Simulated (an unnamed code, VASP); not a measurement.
## One calculation of FeO, two programs

```
CELL_PARAMETERS angstrom
0.00000 2.15540 2.15540
2.15540 0.00000 2.15540
2.15540 2.15540 0.00000
ATOMIC_POSITIONS crystal
Fe 0.00000 0.00000 0.00000
O 0.50000 0.50000 0.50000
```

Alike in both runs: task single point; functional PBE; k mesh 6 × 6 × 6; occupations gaussian, width 0.05 eV; collinear spin; Hubbard terms Fe d U = 4.0 eV.

|  | VASP | unnamed code |
| --- | --- | --- |
| version | VASP 6.6.1 | unnamed code |
| potentials or method | VASP PAW PBE potentials, release 64 (Fe_sv, O), cutoff 700 eV | scalar-relativistic, plane waves, PAW |
| valence electrons in the cell | 22 | 22 |

The unnamed code gave:

- pressure (GPa): 11.8
- net moment per atom (μB): 2.00
- size of the moment on the site where the two differ most (μB): 3.48

**Question.** Estimate VASP's values.

**Answer.** Pressure (GPa): 0.2; net moment per atom (μB): 2.00; size of the moment on the site where the two differ most (μB): 3.65.

Site moments also hang on the region over which each program counts them. The programs project onto different local orbitals, so the same U acts differently, and such runs can settle in different states. The unnamed code's warnings: reached outside group.

The k mesh is coarse, so the values compare programs but aren't converged.

How long it took:

|  | VASP | unnamed code |
| --- | --- | --- |
| wall time | not given | 17 s |
| run on | 1 core | 1 thread |
| processor | Intel Xeon Platinum 8488C (Sapphire Rapids) | Intel Xeon Platinum 8488C (Sapphire Rapids) |
| launch command | `mpirun -np 1 vasp_std > vasp.out` | `dft run input.yaml --threads 1 --pin off --max-ram 2560MiB --backend cpu --events-out ev --progress --plain --runs-dir out` |

Each run was timed once on a shared host, so it is rough. A time includes anything else that the run computed. The unnamed code was a development build.
